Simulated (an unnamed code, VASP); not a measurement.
# Two plane-wave programs on IrRh4

```
CELL_PARAMETERS angstrom
-3.00244 3.00244 1.89891
3.00244 -3.00244 1.89891
3.00244 3.00244 -1.89891
ATOMIC_POSITIONS crystal
Ir 0.00000 0.00000 0.00000
Rh 0.80000 0.60000 0.40000
Rh 0.20000 0.40000 0.60000
Rh 0.40000 0.80000 0.20000
Rh 0.60000 0.20000 0.80000
```

Alike in both runs: task relaxation of cell and atoms; functional PBE; k mesh 6 × 6 × 6; occupations gaussian, width 0.1 eV; no spin polarisation.

```csv
,VASP,unnamed code
version,VASP 6.6.1,unnamed code
potentials or method,"VASP PAW PBE potentials, release 64 (Ir, Rh_pv)","scalar-relativistic, plane waves, PAW"
plane-wave cutoff (eV),600,420
valence electrons in the cell,69,85
```

|  | VASP | unnamed code | unnamed code less VASP |
| --- | --- | --- | --- |
| gap on the k mesh at the Fermi level, each at its own relaxed structure (eV) | none | none | - |
| relaxed volume (Å³/atom) | 14.11 | 14.12 | +0.007 |
| relaxed length of the cell vector where the two differ most in proportion (Å) | 4.699 | 4.699 | +0.0007 |

A gap of «none» marks a metal or a gap that the smearing closes. VASP's potentials hold 69 valence electrons a cell and the unnamed code's 85, so a difference there can come from the potentials and not from the codes.

Neither program's run includes spin-orbit coupling.

How long it took:

|  | VASP | unnamed code |
| --- | --- | --- |
| wall time | not given | 48 s |
| run on | 1 core | 1 thread |
| processor | Intel Xeon 8259CL | Intel Xeon Platinum 8259CL (Skylake/Cascade Lake) |
| launch command | `mpirun -np 1 vasp_std > vasp.out` | `dft run input.yaml --threads 1 --pin off --max-ram 2560MiB --backend cpu --events-out ev --progress --plain --runs-dir out` |

Each run was timed once on a shared host, so it is rough. The unnamed code's time covers its whole relaxation, of 5 steps. The unnamed code was a development build. These times show the scale of the cost.
